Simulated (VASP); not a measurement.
Set up this calculation in VASP 6.6.1, as the native input.

```yaml
Task: relaxation of cell and atoms
Functional: PBE
Potentials_or_basis: VASP PAW PBE potentials, release 64 (Li_sv, F)
Cutoff: 600 eV
k_mesh: 4 × 4 × 2
Occupations: gaussian, width 0.1 eV
Spin: no spin polarisation
Dipole_correction: no
Further_INCAR_settings: ALGO = Normal; EDIFF = 1e-07; IBRION = 2; EDIFFG = -0.025; NSW = 80; ISIF = 3
```

The structure of LiF lies in POSCAR:

```
LiF
1.0
    1.5022469755     -2.5839022474     -0.0403798903
   -4.5079886594     -2.5846226264     -0.1233512098
   -0.1028546799     -0.1749839021     -7.2354854858
Li F
6 6
Direct
    0.4814294552      1.0000335349      0.6695788924
   -0.0335032065      0.4928473013      0.6722071174
    0.2545634377      0.7468996621     -0.0028972241
    0.7707039388      0.2531768866      0.0010742911
    0.7646872573      0.7416577254      0.3379792101
    0.2466021331      0.2548194190      0.3236341358
    0.7556226199      0.7455827781      0.8383197195
    0.2542463666      0.2586082530      0.8286642206
    0.4768215329      1.0034269074      0.1766808666
    0.0265186863      0.4928275657      0.1643135113
    0.2576874232      0.7593936167      0.4930626001
    0.7446203557      0.2507263498      0.4973826593
```

These files were run (other wordings do the same):

INCAR

```
PREC = Accurate
ENCUT = 600
EDIFF = 1E-7
ISMEAR = 0
SIGMA = 0.1
LREAL = False
LASPH = True
NELM = 80
ALGO = Normal
ISIF = 3
LWAVE = False
LCHARG = False
GGA = PE
IBRION = 2
NSW = 80
EDIFFG = -0.025
```

KPOINTS

```
Automatic mesh
0
Gamma
  4 4 2
```

Potentials or basis: VASP PAW PBE potentials, release 64 (Li_sv, F).

Run with:

```console
$ cat potpaw_PBE.64/Li_sv/POTCAR potpaw_PBE.64/F/POTCAR > POTCAR
$ mpirun -np 1 vasp_std > vasp.out
```

Results of the run:

```json
{
 "Relaxed volume": "8.30 Å³/atom",
 "Relaxed cell": "a = 2.864 Å, b = 4.959 Å, c = 7.015 Å, α = 89.98°, β = 89.91°, γ = 90.04°",
 "Space group after relaxing (to 0.1 Å)": "Fm-3m (No. 225)",
 "Energy gained by relaxing": "79.0 meV/atom",
 "Ionic steps": "47",
 "Pressure after relaxing": "0.0 GPa",
 "Largest force after relaxing": "0.018 eV/Å",
 "Band gap on the k mesh": "8.94 eV"
}
```

Caveat: the k points lie up to 0.55 Å⁻¹ apart in the final cell; the cutoff is under 1.25 times the usual one of these potentials, so pressure, stress and relaxed cells hold a basis-set (Pulay) error.

Wall time 41 min on 1 thread of Intel(R) Xeon(R) Platinum 8488C (Sapphire Rapids) (shared host), peak memory 0.26 GiB.
